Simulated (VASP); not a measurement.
# Y in VASP: single point with PBE

Aim: the single point of Y with PBE.

Everything below comes from runs of VASP 6.6.1. Logs are shortened: lines on timing, memory, paths and dates and some standing lists are left out, and cuts for length are marked.

### Step 1. The cell of the first run

The cell holds a sublattice, 1 atom: a = 3.810 Å, b = 3.810 Å, c = 3.810 Å, α = 90.00°, β = 90.00°, γ = 90.00°.

### Step 2. Single point, PBE

INCAR

```
PREC     = Accurate       # precision mode
ENCUT    = 400            # plane-wave cutoff, eV
EDIFF    = 1E-6           # SCF threshold, eV
ISMEAR   = 0              # smearing method
SIGMA    = 0.1            # smearing width, eV
LREAL    = False          # projectors in reciprocal space
LASPH    = True           # aspherical terms in the spheres
NELM     = 120            # most SCF steps
ALGO     = Normal         # electronic algorithm
ISIF     = 2              # what is computed and relaxed
LWAVE    = False          # write WAVECAR
LCHARG   = False          # write CHGCAR
GGA      = PE             # functional
NBANDS   = 12             # bands
GGA_COMPAT= False
```

KPOINTS

```
regular mesh
0
Gamma
  10 10 10
```

POSCAR

```
Y
1.0
    3.8100000000      0.0000000000      0.0000000000
    0.0000000000      3.8100000000      0.0000000000
    0.0000000000      0.0000000000      3.8100000000
Y
1
Direct
    0.5000000000      0.5000000000      0.5000000000
```

Potentials or basis: VASP PAW PBE potentials, release 64 (Y_sv).

On the command line:

```bash
$ cat potpaw_PBE.64/Y_sv/POTCAR > POTCAR
$ mpirun -np 1 vasp_std > vasp.out
```

OUTCAR:

```text
PREC = Accurate
   ENCUT = 400
   EDIFF = 1E-6
   ISMEAR = 0
   LREAL = False
   LASPH = True
   NELM = 120
   ISIF = 2
   GGA = PE

 ion  position               nearest neighbor table
   1  0.500  0.500  0.500-

  LATTYP: Found a simple cubic cell.
 ALAT       =     3.8100000000

  Lattice vectors:

 A1 = (   3.8100000000,   0.0000000000,   0.0000000000)
 A2 = (   0.0000000000,   3.8100000000,   0.0000000000)
 A3 = (   0.0000000000,   0.0000000000,   3.8100000000)

Analysis of symmetry for initial positions (statically):
=====================================================================
 Subroutine PRICEL returns:
 Original cell was already a primitive cell.

 Routine SETGRP: Setting up the symmetry group for a
 simple cubic supercell.

 Subroutine GETGRP returns: Found 48 space group operations
 (whereof 48 operations were pure point group operations)
 out of a pool of 48 trial point group operations.

The static configuration has the point symmetry O_h .

Analysis of symmetry for dynamics (positions and initial velocities):
=====================================================================
 Subroutine PRICEL returns:
 Original cell was already a primitive cell.

 Routine SETGRP: Setting up the symmetry group for a
 simple cubic supercell.

 Subroutine GETGRP returns: Found 48 space group operations
 (whereof 48 operations were pure point group operations)
 out of a pool of 48 trial point group operations.

The dynamic configuration has the point symmetry O_h .

 Subroutine INISYM returns: Found 48 space group operations
 (whereof 48 operations are pure point group operations),
 and found     1 'primitive' translations

----------------------------------------------------------------------------------------

                                     Primitive cell

  volume of cell :      55.3063

  direct lattice vectors                    reciprocal lattice vectors
     3.810000000  0.000000000  0.000000000     0.262467192  0.000000000  0.000000000
     0.000000000  3.810000000  0.000000000     0.000000000  0.262467192  0.000000000
     0.000000000  0.000000000  3.810000000     0.000000000  0.000000000  0.262467192

  length of vectors
     3.810000000  3.810000000  3.810000000     0.262467192  0.262467192  0.262467192

  position of ions in fractional coordinates (direct lattice)
     0.500000000  0.500000000  0.500000000

  ion indices of the primitive-cell ions
   primitive index   ion index
                 1           1
[... 67 lines left out ...]
   LNONCOLLINEAR =      F non collinear calculations
   LSORBIT =      F    spin-orbit coupling
   LASPH  =      T    aspherical Exc in radial PAW
   ENCUT  =  400.0 eV  29.40 Ry    5.42 a.u.   6.21  6.21  6.21*2*pi/ulx,y,z
   NELM   =    120;   NELMIN=  2; NELMDL= -5     # of ELM steps
   EDIFF  = 0.1E-05   stopping-criterion for ELM
   LREAL  =      F    real-space projection
[... 7 lines left out ...]
   TEBEG  =    0.0;   TEEND  =   0.0 temperature during run
   PSTRESS=    0.0 pullay stress
   NELECT =      11.0000    total number of electrons
   NUPDOWN=      -1.0000    fix difference up-down
   EMIN   =  10.00;   EMAX   =-10.00  energy-range for DOS
   EFERMI =   0.00;   METHOD = LEGACY
   ISMEAR =     0;   SIGMA  =   0.10  broadening in eV -4-tet -1-fermi 0-gaus
   EFERMI_NEDOS =   21; number of points for ismear=-14 and -15
   IALGO  =     38    algorithm
   IMIX   =      4    mixing-type and parameters
     AMIX     =   0.40;   BMIX     =  1.00
     AMIX_MAG =   1.60;   BMIX_MAG =  1.00
  volume/ion in A,a.u.               =      55.31       373.23
  Fermi-wavevector in a.u.,A,eV,Ry     =   0.955610  1.805841 12.424714  0.913191
  Thomas-Fermi vector in A             =   2.084463
   LORBIT       =      0    0 simple, 1 ext, 2 COOP (PROOUT), +10 PAW based schemes
   GGA     = PE    functional components
   LHFCALC =     F    Hartree Fock is set to
   AEXX    =    0.0000 exact exchange contribution
   IVDW    =     0    specifies the selected vdW correction
   LEPSILON=     F    determine dielectric tensor
   LRPA    =     F    only Hartree local field effects (RPA)
 non-spin polarized calculation
 Gauss-broadening in eV      SIGMA  =   0.10
  energy-cutoff  :      400.00
  volume of cell :       55.31
 maximum number of plane-waves:      1024
 NGX is ok and might be reduce to    28
   NGX = 13   NGY = 13   NGZ = 13

 number of electron      10.9999998 magnetization

 Free energy of the ion-electron system (eV)
  ---------------------------------------------------
  ext. energy  EPLUGINS =         0.00000000
  ---------------------------------------------------
  free energy    TOTEN  =        -5.11900415 eV

  energy without entropy =       -5.10254648  energy(sigma->0) =       -5.11077531

 E-fermi :   0.7921     XC(G=0):  -7.5732

 val. band max:        0.7620116425   @ k =   0.5000   0.5000   0.5000
 cond. band min:       0.8020528630   @ k =   0.2000   0.0000   0.0000
 fundamental gap:      0.0400412205
 Fermi energy:         0.7921328901

 k-point     1 :       0.0000    0.0000    0.0000
  band No.  band energies     occupation
      1     -43.2261      2.00000
      2     -23.0531      2.00000
      3     -23.0531      2.00000
      4     -23.0531      2.00000
      5      -2.8578      2.00000
      6       0.5673      1.99852
      7       0.5673      1.99852
      8       3.8715      0.00000
      9       3.8715      0.00000
     10       3.8715      0.00000
     11       8.0737      0.00000
     12       8.0737      0.00000
[... 331 lines left out ...]
 k-point    24 :       0.3000    0.1000    0.1000
  band No.  band energies     occupation
      1     -43.2186      2.00000
      2     -23.1485      2.00000
      3     -23.0586      2.00000
      4     -23.0577      2.00000
      5      -1.6007      2.00000
      6       0.9530      0.02288
      7       0.9893      0.00531
      8       2.7804      0.00000
      9       2.8307      0.00000
     10       3.6528      0.00000
     11       5.7481      0.00000
     12       8.8487      0.00000

 [... further k-points ...]
[... 5 lines left out ...]
  --------------------------------------------------------------------------------------
  -------------------------------------------------------------------------------------
  Total       -2.0376904     -2.0376904     -2.0376904     -0.0000000      0.0000000     -0.0000000
  in kB      -59.0301456    -59.0301456    -59.0301456     -0.0000000      0.0000000     -0.0000000
  external PRESSURE =     -59.0301456 kB  Pullay stress =       0.0000000 kB

 VOLUME and BASIS-vectors are now :
 -----------------------------------------------------------------------------
  energy-cutoff  :      400.00
  volume of cell :       55.31
      direct lattice vectors                 reciprocal lattice vectors
     3.810000000  0.000000000  0.000000000     0.262467192  0.000000000  0.000000000
     0.000000000  3.810000000  0.000000000     0.000000000  0.262467192  0.000000000
     0.000000000  0.000000000  3.810000000     0.000000000  0.000000000  0.262467192

 POSITION                                       TOTAL-FORCE (eV/Angst)
 -----------------------------------------------------------------------------------
      1.90500      1.90500      1.90500         0.000000      0.000000      0.000000
 -----------------------------------------------------------------------------------
    total drift:                                0.000000      0.000000      0.000000

  FREE ENERGIE OF THE ION-ELECTRON SYSTEM (eV)
  ---------------------------------------------------
  free  energy   TOTEN  =        -5.1190041476 eV

  energy  without entropy=       -5.1025464758  energy(sigma->0) =       -5.11077531
```

OSZICAR:

```text
N       E                     dE             d eps       ncg     rms          rms(c)
DAV:   1     0.270772916866E+02    0.27077E+02   -0.47614E+03  1392   0.629E+02
DAV:   2    -0.358020495749E+01   -0.30657E+02   -0.29818E+02  1844   0.144E+02
DAV:   3    -0.546557571253E+01   -0.18854E+01   -0.18484E+01  1960   0.246E+01
DAV:   4    -0.555799207543E+01   -0.92416E-01   -0.92261E-01  1888   0.423E+00
DAV:   5    -0.555957440163E+01   -0.15823E-02   -0.15822E-02  1788   0.483E-01    0.144E+01
DAV:   6    -0.519907127497E+01    0.36050E+00   -0.38016E-01  1452   0.346E+00    0.905E+00
DAV:   7    -0.512812096548E+01    0.70950E-01   -0.49834E-01  1572   0.377E+00    0.841E-01
DAV:   8    -0.512127439087E+01    0.68466E-02   -0.10428E-01  1508   0.202E+00    0.109E+00
DAV:   9    -0.511913213810E+01    0.21423E-02   -0.53895E-03  1540   0.524E-01    0.117E-01
DAV:  10    -0.511908587120E+01    0.46267E-04   -0.16098E-03  1672   0.265E-01    0.690E-02
DAV:  11    -0.511900503627E+01    0.80835E-04   -0.27215E-04  1580   0.106E-01    0.205E-02
DAV:  12    -0.511900414758E+01    0.88870E-06   -0.93972E-06  2008   0.178E-02
   1 F= -.51190041E+01 E0= -.51107753E+01  d E =-.164577E-01
```

stdout:

```text
POSCAR found type information on POSCAR Y
 POSCAR found :  1 types and       1 ions
 scaLAPACK will be used
 LDA part: xc-table for (Slater+PW92), standard interpolation
 POSCAR, INCAR and KPOINTS ok, starting setup
 FFT: planning ... GRIDC
 FFT: planning ... GRID_SOFT
 FFT: planning ... GRID
 WAVECAR not read
 entering main loop
```

Wall time 44 s (1 thread of Intel Xeon 8259CL, shared host); peak memory 0.18 GiB.

What came out:

* Free energy: -5.1190 eV
* Pressure: -5.9 GPa

Levels at points of the mesh, in eV from the Fermi level:
```
           k point  band 1  band 2  band 3  band 4  band 5  band 6  band 7  band 8  band 9  band 10
(0.00, 0.00, 0.00)  -44.02  -23.85  -23.85  -23.85   -3.65   -0.22   -0.22    3.08    3.08     3.08
(0.50, 0.00, 0.00)  -44.01  -23.99  -23.83  -23.83   -1.73   -0.26    0.16    1.83    1.83     3.20
(0.50, 0.50, 0.00)  -44.00  -23.98  -23.98  -23.82   -0.75   -0.19    1.98    1.98    2.09     2.09
(0.50, 0.50, 0.50)  -43.99  -23.96  -23.96  -23.96   -0.03   -0.03   -0.03    3.93    3.93     4.43
```
